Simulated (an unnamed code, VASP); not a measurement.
## Two plane-wave programs on Zr

```
Zr
1.0
     3.23200    0.00000    0.00000
    -1.61600    2.79899    0.00000
     0.00000    0.00000    5.14700
Zr
2
Direct
  0.33333 0.66667 0.25000
  0.66667 0.33333 0.75000
```

Alike in both runs: task single point; functional PBE; dispersion D3(BJ); k mesh 6 × 6 × 4; occupations gaussian, width 0.1 eV; no spin polarisation.

|  | VASP | unnamed code |
| --- | --- | --- |
| version | VASP 6.6.1 | unnamed code |
| potentials or method | VASP PAW PBE potentials, release 64 (Zr_sv) | scalar-relativistic, plane waves, PAW |
| plane-wave cutoff (eV) | 500 | 420 |
| valence electrons in the cell | 24 | 24 |

```csv
,VASP,unnamed code,unnamed code less VASP
gap on the k mesh at the Fermi level (eV),none,none,-
pressure (GPa),-3.5,-3.6,-0.06
"traceless stress, the component that is largest in VASP (GPa)",0.54,0.53,-0.001
```

A gap of «none» marks a metal or a gap that the smearing closes.

The k mesh is coarse, so the values compare programs but aren't converged.

How long it took:

|  | VASP | unnamed code |
| --- | --- | --- |
| wall time | not given | 0.79 s |
| run on | 1 core | 4 threads |
| processor | Intel Xeon Platinum 8259CL (Skylake/Cascade Lake) | Arm Neoverse V2 |
| launch command | `mpirun -np 1 vasp_std > vasp.out` | `dft run input.yaml --threads 4 --pin off --max-ram 10240MiB --backend cpu --events-out ev --progress --plain --runs-dir out` |

Each run was timed once on a host shared with other jobs, which can slow it. A run may also have computed things that aren't shown. The unnamed code was a development build. These times show the scale of the cost.
